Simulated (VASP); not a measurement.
A run of VASP 6.6.1 is set up as follows.

INCAR

```
SYSTEM = Na2TeC2
PREC     = Accurate       ! precision mode
ENCUT    = 600            ! plane-wave cutoff, eV
EDIFF    = 1E-6           ! SCF threshold, eV
ISMEAR   = 0              ! smearing method
SIGMA    = 0.1            ! smearing width, eV
LREAL    = .FALSE.        ! projectors in reciprocal space
LASPH    = .TRUE.         ! aspherical terms in the spheres
NELM     = 60             ! most SCF steps
ALGO     = Normal         ! electronic algorithm
ISIF     = 3              ! what is computed and relaxed
LWAVE    = .FALSE.        ! write WAVECAR
LCHARG   = .FALSE.        ! write CHGCAR
GGA      = PE             ! functional
IBRION   = 2              ! ionic algorithm
NSW      = 90             ! ionic steps
EDIFFG   = -0.04          ! ionic threshold
```

The input KPOINTS:

```
Automatic mesh
0
G
  6 6 4
  0 0 0
```

File POSCAR:

```
Na2TeC2
1.0
    4.2867784702      0.0000000000      0.0000000000
   -2.1433892351      3.7124590556      0.0000000000
    0.0000000000      0.0000000000      6.8730672216
Na Te C
2 1 2
Direct
    0.3333333333      0.6666666667      0.3694400000
    0.6666666667      0.3333333333      0.6305600000
    0.0000000000      0.0000000000      0.0000000000
    0.3333333333      0.6666666667      0.7679300000
    0.6666666667      0.3333333333      0.2320700000
```

Potentials or basis: VASP PAW PBE potentials, release 64 (Na_pv, Te, C).

Launch:

```sh
$ cat potpaw_PBE.64/Na_pv/POTCAR potpaw_PBE.64/Te/POTCAR potpaw_PBE.64/C/POTCAR > POTCAR
$ mpirun -np 1 vasp_std > vasp.out
```

Question: Estimate the band gap on the k mesh.

Answer: Zero (bands 14 and 15 overlap by 0.32 eV).

Question: What does it give for the space group after relaxing (to 0.1 Å)?

Answer: P-3m1 (No. 164).

Question: Predict the relaxed cell.

Answer: a = 3.368 Å, b = 3.368 Å, c = 9.208 Å, α = 90.00°, β = 90.00°, γ = 120.00°.

Question: Predict the relaxed volume.

Answer: 18.09 Å³/atom.

Forces in eV/Å, atoms in the order of the input:
```
Na   0.000  0.000  0.038
Na   0.000  0.000 -0.038
Te   0.000  0.000  0.000
C    0.000  0.000 -0.032
C    0.000  0.000  0.032
```

Caveat: the volume moved by over 15 % at a fixed basis, so the end points are rough; spin-orbit coupling is left out, which moves the levels of the heavy elements.

Run time: the PBE cell relaxation behind this (5 atoms in its input) took 10 min of wall time on one MPI rank of Intel Xeon Platinum 8259CL (Skylake/Cascade Lake). The host was shared with other jobs, which can slow a run.
